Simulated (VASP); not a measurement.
Write the native input for VASP 6.6.1 that does the following.

```yaml
Task: single point
Functional: r2SCAN
Potentials_or_basis: VASP PAW PBE potentials, release 64 (N, B, As)
Cutoff: 520 eV
k_mesh: 8 × 8 × 6
Occupations: fermi-dirac, width 0.02 eV
Spin: no spin polarisation
Dipole_correction: no
Further_INCAR_settings: ALGO = Normal; EDIFF = 1e-06; NBANDS = 16
```

B2AsN:

```
N B As
1.0
     2.96026    0.00000    0.00000
     0.00000    2.98865    0.00000
     0.00000    0.00000    4.27447
N B As
1 2 1
Direct
  0.00000 0.00000 0.00027
  0.00000 0.50000 0.80197
  0.50000 0.00000 0.19824
  0.50000 0.50000 0.49953
```

This cell differs from its parent crystal: uniaxial x strain -0.9%.

The input as run:

POSCAR

```
B2AsN
1.0
    2.9602573782      0.0000000000      0.0000000000
    0.0000000000      2.9886495489      0.0000000000
    0.0000000000      0.0000000000      4.2744726806
N B As
1 2 1
Direct
    0.0000000000      0.0000000000      0.0002650645
    0.0000000000      0.5000000000      0.8019652305
    0.5000000000      0.0000000000      0.1982408965
    0.5000000000      0.5000000000      0.4995288085
```

INCAR.step1

```
ALGO     = Normal         # electronic algorithm
EDIFF    = 1E-4           # SCF threshold, eV
ENCUT    = 520            # plane-wave cutoff, eV
GGA      = PE             # functional
ISMEAR   = -1             # smearing method
LASPH    = True           # aspherical terms in the spheres
LCHARG   = False          # write CHGCAR
LREAL    = False          # projectors in reciprocal space
LWAVE    = True           # write WAVECAR
NBANDS   = 16             # bands
NELM     = 100            # most SCF steps
PREC     = Accurate       # precision mode
SIGMA    = 0.02           # smearing width, eV
```

INCAR.step2

```
ALGO     = Normal         # electronic algorithm
EDIFF    = 1E-6           # SCF threshold, eV
ENCUT    = 520            # plane-wave cutoff, eV
ISIF     = 2              # what is computed and relaxed
ISMEAR   = -1             # smearing method
ISTART   = 1            
LASPH    = True           # aspherical terms in the spheres
LCHARG   = False          # write CHGCAR
LMIXTAU  = True         
LREAL    = False          # projectors in reciprocal space
LWAVE    = False          # write WAVECAR
METAGGA  = R2SCAN         # meta-GGA
NBANDS   = 16             # bands
NELM     = 100            # most SCF steps
PREC     = Accurate       # precision mode
SIGMA    = 0.02           # smearing width, eV
```

KPOINTS

```
k-points
0
Gamma
  8 8 6
```

Potentials or basis: VASP PAW PBE potentials, release 64 (N, B, As).

Run with:

```console
$ cat potpaw_PBE.64/N/POTCAR potpaw_PBE.64/B/POTCAR potpaw_PBE.64/As/POTCAR > POTCAR
$ cp INCAR.step1 INCAR
$ mpirun -np 1 vasp_std > vasp.out
$ cp INCAR.step2 INCAR
$ mpirun -np 1 vasp_std > vasp.out
```

Results of the run:

```
Pressure               : 2.7 GPa
Largest force          : 0.075 eV/Å
Band gap on the k mesh : 0.09 eV, direct
```

Caveat: the cell differs from its parent crystal (uniaxial x strain -0.9%); the PAW data sets were made with another functional, which shifts forces and pressure a little.

Run time: 120 s on 1 thread of Intel(R) Xeon(R) Platinum 8259CL CPU @ 2.50GHz (Skylake/Cascade Lake), with other jobs on the host, peak memory 0.2 GiB.
